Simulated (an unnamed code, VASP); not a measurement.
Two plane-wave programs on Sc

```
Sc
1.0
     3.22691    0.00000    0.00000
    -1.61345    2.79458    0.00000
     0.00000    0.00000    5.00943
Sc
2
Cartesian
  0.0000 1.8631 1.2524
  1.6135 0.9315 3.7571
```

Alike in both runs: task single point; functional LDA; k mesh 11 × 11 × 6; occupations fermi-dirac, width 0.1 eV; no spin polarisation.

|  | VASP | unnamed code |
| --- | --- | --- |
| version | VASP 6.6.1 | unnamed code |
| potentials or method | VASP PAW LDA potentials, release 64 (Sc_sv), cutoff 500 eV | plane waves (420 eV) with PAW, scalar-relativistic |
| valence electrons in the cell | 22 | 22 |

|  | VASP | unnamed code | unnamed code less VASP |
| --- | --- | --- | --- |
| pressure (GPa) | 0.1 | 0.0 | -0.08 |

LDA's correlation is that of Perdew and Zunger in VASP and of Perdew and Wang (1992) in the unnamed code.

How long it took:

|  | VASP | unnamed code |
| --- | --- | --- |
| wall time | not given | 0.93 s |
| run on | 1 core | 2 threads |
| processor | AMD EPYC 7R43 (Zen 3) | Arm Neoverse V2 |
| launch command | `mpirun -np 1 vasp_std > vasp.out` | `dft run input.yaml --threads 2 --pin off --max-ram 5120MiB --backend cpu --events-out ev --progress --plain --runs-dir out` |

Each time is that of a single run on a shared host, so it is rough. A time includes anything else that the run computed. The unnamed code was a development build.
